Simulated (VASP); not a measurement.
# CoSi2 (Fm-3m) in VASP: notebook

CoSi2 is run at these levels: r2SCAN+U; tasks: single point.

Everything below comes from runs of VASP 6.6.1. Logs are shortened: lines on timing, memory, paths and dates and some standing lists are left out, and cuts for length are marked.

### 1 The cell of the first run

It takes space group Fm-3m (No. 225, cubic). Conventional cell: a = 5.356 Å, b = 5.356 Å, c = 5.356 Å, α = 90.00°, β = 90.00°, γ = 90.00°. Within 3.1 Å of Co (site symmetry m-3m) lie 8 Si at 2.32 Å. Within 3.1 Å of Si (site symmetry -43m) lie 4 Co at 2.32 Å and 6 Si at 2.68 Å.

### 2 Single point, r2SCAN+U, collinear spin, ferromagnetic start

The input, POSCAR:

```
CoSi2
1.0
    0.0000000000      2.6780000000      2.6780000000
    2.6780000000      0.0000000000      2.6780000000
    2.6780000000      2.6780000000      0.0000000000
Co Si
1 2
Direct
    0.0000000000      0.0000000000      0.0000000000
    0.7500000000      0.7500000000      0.7500000000
    0.2500000000      0.2500000000      0.2500000000
```

The input, INCAR.step1:

```
SYSTEM = CoSi2
  PREC = Accurate
  ENCUT = 760
  ISMEAR = -1
  SIGMA = 0.05
  LREAL = .FALSE.
  LASPH = .TRUE.
  NELM = 200
  ISPIN = 2
  MAGMOM = 2 0 0
  LMAXMIX = 4
  LDAU = .TRUE.
  LDAUTYPE = 2
  LDAUL = 2 -1
  LDAUU = 3 0
  LDAUJ = 0 0
  NBANDS = 24
  GGA = PE
  ALGO = Normal
  EDIFF = 1E-5
  LWAVE = .TRUE.
  LCHARG = .FALSE.
  GGA_COMPAT = .FALSE.
```

The input, INCAR.step2:

```
SYSTEM = CoSi2
  PREC = Accurate
  ENCUT = 760
  EDIFF = 1E-6
  ISMEAR = -1
  SIGMA = 0.05
  LREAL = .FALSE.
  LASPH = .TRUE.
  NELM = 200
  ALGO = Normal
  ISIF = 2
  LWAVE = .FALSE.
  LCHARG = .FALSE.
  ISPIN = 2
  MAGMOM = 2 0 0
  LORBIT = 11
  LMAXMIX = 4
  LDAU = .TRUE.
  LDAUTYPE = 2
  LDAUL = 2 -1
  LDAUU = 3 0
  LDAUJ = 0 0
  LDAUPRINT = 1
  METAGGA = R2SCAN
  LMIXTAU = .TRUE.
  NBANDS = 24
  ISTART = 1
  GGA_COMPAT = .FALSE.
```

The input, KPOINTS:

```
Automatic mesh
0
G
  9 9 9
  0 0 0
```

Potentials or basis: VASP PAW PBE potentials, release 64 (Co_sv, Si).

On the command line:

```
$ cat potpaw_PBE.64/Co_sv/POTCAR potpaw_PBE.64/Si/POTCAR > POTCAR
$ cp INCAR.step1 INCAR
$ mpirun -np 1 vasp_std > vasp.out
$ cp INCAR.step2 INCAR
$ mpirun -np 1 vasp_std > vasp.out
```

OUTCAR:

```text
SYSTEM = CoSi2
   PREC = Accurate
   ENCUT = 760
   EDIFF = 1E-6
   ISMEAR = -1
   LREAL = .FALSE.
   LASPH = .TRUE.
   NELM = 200
   ISIF = 2
   ISPIN = 2
   LORBIT = 11
   METAGGA = R2SCAN
   ISTART = 1

 ion  position               nearest neighbor table
   1  0.000  0.000  0.000-   2 2.32   3 2.32   2 2.32   2 2.32   3 2.32   2 2.32   3 2.32   3 2.32

   2  0.750  0.750  0.750-   1 2.32   1 2.32   1 2.32   1 2.32   3 2.68   3 2.68   3 2.68   3 2.68
                             3 2.68   3 2.68
   3  0.250  0.250  0.250-   1 2.32   1 2.32   1 2.32   1 2.32   2 2.68   2 2.68   2 2.68   2 2.68
                             2 2.68   2 2.68

  LATTYP: Found a face centered cubic cell.
 ALAT       =     5.3560000000

  Lattice vectors:

 A1 = (   0.0000000000,   2.6780000000,   2.6780000000)
 A2 = (   2.6780000000,   0.0000000000,   2.6780000000)
 A3 = (   2.6780000000,   2.6780000000,   0.0000000000)

Analysis of symmetry for initial positions (statically):
=====================================================================
 Subroutine PRICEL returns:
 Original cell was already a primitive cell.

 Routine SETGRP: Setting up the symmetry group for a
 face centered cubic supercell.

 Subroutine GETGRP returns: Found 48 space group operations
 (whereof 48 operations were pure point group operations)
 out of a pool of 48 trial point group operations.

The static configuration has the point symmetry O_h .

Analysis of symmetry for dynamics (positions and initial velocities):
=====================================================================
 Subroutine PRICEL returns:
 Original cell was already a primitive cell.

 Routine SETGRP: Setting up the symmetry group for a
 face centered cubic supercell.

 Subroutine GETGRP returns: Found 48 space group operations
 (whereof 48 operations were pure point group operations)
[... 186 lines left out ...]
  o =  0.6538  v =  0.0000  0.0000  0.0000  0.0000  0.0000  0.0000 -0.9960  0.0000 -0.0894  0.0000      0.0000  0.0000  0.0000  0.0000  0.0000  0.0000  0.0000  0.0000  0.0000  0.0000
  o =  0.6538  v =  0.0000 -0.9769  0.0000  0.2137 -0.0000  0.0000  0.0000  0.0000  0.0000  0.0000      0.0000  0.0000  0.0000  0.0000  0.0000  0.0000  0.0000  0.0000  0.0000  0.0000
  o =  0.6538  v =  1.0000  0.0000  0.0000  0.0000  0.0000  0.0000  0.0000  0.0000  0.0000  0.0000      0.0000  0.0000  0.0000  0.0000  0.0000  0.0000  0.0000  0.0000  0.0000  0.0000
  o =  0.6538  v =  0.0000  0.2137 -0.0000  0.9769  0.0000  0.0000  0.0000  0.0000  0.0000  0.0000      0.0000  0.0000  0.0000  0.0000  0.0000  0.0000  0.0000  0.0000  0.0000  0.0000
  o =  0.7752  v =  0.0000  0.0000  0.0000  0.0000  0.0000  0.0000 -0.0000 -0.9987  0.0000  0.0511      0.0000  0.0000  0.0000  0.0000  0.0000  0.0000  0.0000  0.0000  0.0000  0.0000
  o =  0.7752  v =  0.0000  0.0000  0.0000  0.0000  0.0000  0.0000 -0.0000 -0.0511  0.0000 -0.9987      0.0000  0.0000  0.0000  0.0000  0.0000  0.0000  0.0000  0.0000  0.0000  0.0000
  o =  0.7752  v =  0.0000  0.0000  0.9987  0.0000 -0.0511  0.0000  0.0000  0.0000  0.0000  0.0000      0.0000  0.0000  0.0000  0.0000  0.0000  0.0000  0.0000  0.0000  0.0000  0.0000
  o =  0.7752  v =  0.0000  0.0000 -0.0511 -0.0000 -0.9987  0.0000  0.0000  0.0000  0.0000  0.0000      0.0000  0.0000  0.0000  0.0000  0.0000  0.0000  0.0000  0.0000  0.0000  0.0000

 number of electron      24.9999985 magnetization       0.0000000

 Free energy of the ion-electron system (eV)
  ---------------------------------------------------
  ext. energy  EPLUGINS =         0.00000000
  ---------------------------------------------------
  free energy    TOTEN  =       -28.94482331 eV

  energy without entropy =      -28.93420385  energy(sigma->0) =      -28.93951358

 E-fermi :  10.4377     XC(G=0): -12.6717

 val. band max:       10.3904965531   @ k =   0.2222   0.1111   0.0000
 cond. band min:      10.4728176692   @ k =  -0.2222   0.1111   0.0000
 fundamental gap:      0.0823211161
 Fermi energy:        10.4376732671

 spin component 1

 k-point     1 :       0.0000    0.0000    0.0000
  band No.  band energies     occupation
      1     -87.2232      1.00000
      2     -49.1509      1.00000
      3     -49.1509      1.00000
      4     -49.1509      1.00000
      5      -3.3145      1.00000
      6       6.1852      1.00000
[... 1289 lines left out ...]
     23      26.3239      0.00000
     24      26.5535      0.00000

 [... further k-points ...]

------------------------ aborting loop because EDIFF is reached ----------------------------------------

  FORCE on cell =-STRESS in cart. coord.  units (eV):
  Direction    XX          YY          ZZ          XY          YZ          ZX
  --------------------------------------------------------------------------------------
  -------------------------------------------------------------------------------------
  Total       -1.2406545     -1.2406545     -1.2406545      0.0000000      0.0000000     -0.0000000
  in kB      -51.7487350    -51.7487350    -51.7487350      0.0000000      0.0000000     -0.0000000
  external PRESSURE =     -51.7487350 kB  Pullay stress =       0.0000000 kB

 VOLUME and BASIS-vectors are now :
 -----------------------------------------------------------------------------
  energy-cutoff  :      760.00
  volume of cell :       38.41
      direct lattice vectors                 reciprocal lattice vectors
     0.000000000  2.678000000  2.678000000    -0.186706497  0.186706497  0.186706497
     2.678000000  0.000000000  2.678000000     0.186706497 -0.186706497  0.186706497
     2.678000000  2.678000000  0.000000000     0.186706497  0.186706497 -0.186706497

 POSITION                                       TOTAL-FORCE (eV/Angst)
 -----------------------------------------------------------------------------------
      0.00000      0.00000      0.00000         0.000000      0.000000      0.000000
      4.01700      4.01700      4.01700        -0.000000     -0.000000     -0.000000
      1.33900      1.33900      1.33900         0.000000     -0.000000      0.000000
 -----------------------------------------------------------------------------------
    total drift:                               -0.000000      0.000000      0.000000

  FREE ENERGIE OF THE ION-ELECTRON SYSTEM (eV)
  ---------------------------------------------------
  free  energy   TOTEN  =       -28.9448233068 eV

  energy  without entropy=      -28.9342038459  energy(sigma->0) =      -28.93951358

 total charge

# of ion       s       p       d       tot
------------------------------------------
    1        2.263   6.173   6.985  15.421
    2        0.709   0.888   0.000   1.597
    3        0.709   0.888   0.000   1.597
--------------------------------------------------
tot          3.681   7.949   6.985  18.614

 magnetization (x)

# of ion       s       p       d       tot
------------------------------------------
    1       -0.000   0.000   0.000   0.000
    2        0.000   0.000   0.000   0.000
    3        0.000   0.000   0.000   0.000
--------------------------------------------------
tot          0.000   0.000   0.000   0.000
```

OUTCAR.step1:

```text
SYSTEM = CoSi2
   PREC = Accurate
   ENCUT = 760
   ISMEAR = -1
   LREAL = .FALSE.
   LASPH = .TRUE.
[... 1550 lines left out ...]
      0.00000      0.00000      0.00000         0.000000     -0.000000      0.000000
      4.01700      4.01700      4.01700         0.000000      0.000000      0.000000
      1.33900      1.33900      1.33900        -0.000000     -0.000000     -0.000000
 -----------------------------------------------------------------------------------
    total drift:                               -0.000000      0.000000      0.000000

  FREE ENERGIE OF THE ION-ELECTRON SYSTEM (eV)
  ---------------------------------------------------
  free  energy   TOTEN  =       -16.2357211445 eV

  energy  without entropy=      -16.2261207314  energy(sigma->0) =      -16.23092094
```

OSZICAR.step1:

```text
N       E                     dE             d eps       ncg     rms          rms(c)
DAV:   1     0.234897829280E+03    0.23490E+03   -0.15373E+04  4576   0.220E+03
DAV:   2    -0.720372685510E+01   -0.24210E+03   -0.22879E+03  5064   0.600E+02
DAV:   3    -0.167880967796E+02   -0.95844E+01   -0.95235E+01  5072   0.945E+01
DAV:   4    -0.169060340713E+02   -0.11794E+00   -0.11788E+00  3904   0.975E+00
DAV:   5    -0.169119607513E+02   -0.59267E-02   -0.59264E-02  5336   0.269E+00    0.181E+01
DAV:   6    -0.206956148185E+02   -0.37837E+01   -0.44185E+01  4224   0.109E+02    0.253E+01
DAV:   7    -0.162169372950E+02    0.44787E+01   -0.13249E+01  4216   0.770E+01    0.399E+00
DAV:   8    -0.162449006637E+02   -0.27963E-01   -0.67028E-01  4888   0.590E+00    0.225E+00
DAV:   9    -0.162324331249E+02    0.12468E-01   -0.12333E-01  4408   0.433E+00    0.907E-01
DAV:  10    -0.162349379652E+02   -0.25048E-02   -0.80878E-03  4368   0.877E-01    0.477E-01
DAV:  11    -0.162353009592E+02   -0.36299E-03   -0.46635E-03  4704   0.840E-01    0.188E-01
DAV:  12    -0.162356782628E+02   -0.37730E-03   -0.97654E-04  4672   0.315E-01    0.547E-02
DAV:  13    -0.162357176798E+02   -0.39417E-04   -0.69190E-05  3960   0.647E-02    0.234E-02
DAV:  14    -0.162357211445E+02   -0.34647E-05   -0.78565E-06  3200   0.333E-02
   1 F= -.16235721E+02 E0= -.16230921E+02  d E =-.960041E-02  mag=    -0.0004
```

Run time: 12 min. Hardware: 1 thread of AMD EPYC 7R43 (Zen 3), shared host; peak memory 0.27 GiB.

What came out:

```
Free energy                                           : -28.9448 eV
Pressure                                              : -5.2 GPa
Net moment                                            : 0.00 μB per cell
Valence electrons inside the program's atomic spheres : Co 15.42; Si 1.60
```

Eigenvalues of the final occupation matrices:
```
    site  spin  trace               eigenvalues
site 1 d     1   3.51  0.65 0.65 0.65 0.78 0.78
site 1 d     2   3.51  0.65 0.65 0.65 0.78 0.78
```

Caveat: the cell stands under tension; the moments typed at the start vanished in this run; the PAW data sets were made with another functional, which shifts forces and pressure a little; the U is typed as a test and isn't derived for this compound. The state reached can hang on the start; a lower one may exist.

### 3 Single point, r2SCAN+U, collinear spin, ferromagnetic start

POSCAR is that of step 2.

The input, INCAR.step1:

```
SYSTEM = CoSi2
PREC = Accurate
ENCUT = 760
ISMEAR = -1
SIGMA = 0.05
LREAL = .FALSE.
LASPH = .TRUE.
NELM = 200
ISPIN = 2
MAGMOM = 2 0 0
LMAXMIX = 4
LDAU = .TRUE.
LDAUTYPE = 2
LDAUL = 2 -1
LDAUU = 8 0
LDAUJ = 0 0
NBANDS = 24
GGA = PE
ALGO = Normal
EDIFF = 1E-5
LWAVE = .TRUE.
LCHARG = .FALSE.
GGA_COMPAT = .FALSE.
```

The input, INCAR.step2:

```
SYSTEM = CoSi2
PREC = Accurate
ENCUT = 760
EDIFF = 1E-6
ISMEAR = -1
SIGMA = 0.05
LREAL = .FALSE.
LASPH = .TRUE.
NELM = 200
ALGO = Normal
ISIF = 2
LWAVE = .FALSE.
LCHARG = .TRUE.
ISPIN = 2
MAGMOM = 2 0 0
LORBIT = 11
LMAXMIX = 4
LDAU = .TRUE.
LDAUTYPE = 2
LDAUL = 2 -1
LDAUU = 8 0
LDAUJ = 0 0
LDAUPRINT = 1
METAGGA = R2SCAN
LMIXTAU = .TRUE.
LELF = .TRUE.
LVHAR = .TRUE.
NBANDS = 24
ISTART = 1
GGA_COMPAT = .FALSE.
```

The input, KPOINTS:

```
regular mesh
0
G
  9 9 9
  0 0 0
```

Potentials or basis: VASP PAW PBE potentials, release 64 (Co_sv, Si).

On the command line:

```
$ cat potpaw_PBE.64/Co_sv/POTCAR potpaw_PBE.64/Si/POTCAR > POTCAR
$ cp INCAR.step1 INCAR
$ mpirun -np 1 vasp_std > vasp.out
$ cp INCAR.step2 INCAR
$ mpirun -np 1 vasp_std > vasp.out
```

Run time: 12 min. Hardware: 1 thread of AMD EPYC 7R13 (Zen 3), shared host; peak memory 0.27 GiB.

The run converged. Its results:

```yaml
Free_energy: -23.9411 eV
Pressure: -5.1 GPa
Net_moment: 0.00 μB per cell
Valence_electrons_inside_the_program's_atomic_spheres: Co 15.55; Si 1.60
```

Levels at points of the mesh, in eV from the Fermi level:
Spin up:
```csv
k point,band 9,band 10,band 11,band 12,band 13,band 14,band 15,band 16,band 17,band 18
"(0.00, 0.00, 0.00)",-3.13,-3.13,1.29,3.80,3.80,3.80,3.87,3.87,3.87,6.19
```
Spin down:
```
           k point  band 9  band 10  band 11  band 12  band 13  band 14  band 15  band 16  band 17  band 18
(0.00, 0.00, 0.00)   -3.13    -3.13     1.29     3.80     3.80     3.80     3.87     3.87     3.87     6.19
```

Eigenvalues of the final occupation matrices:
```csv
site,spin,trace,eigenvalues
site 1 d,1,3.59,0.64 0.64 0.64 0.83 0.83
site 1 d,2,3.59,0.64 0.64 0.64 0.83 0.83
```

Caveat: the cell stands under tension; the moments typed at the start vanished in this run; the PAW data sets were made with another functional, which shifts forces and pressure a little; the U is typed as a test and isn't derived for this compound. The state reached can hang on the start; a lower one may exist.
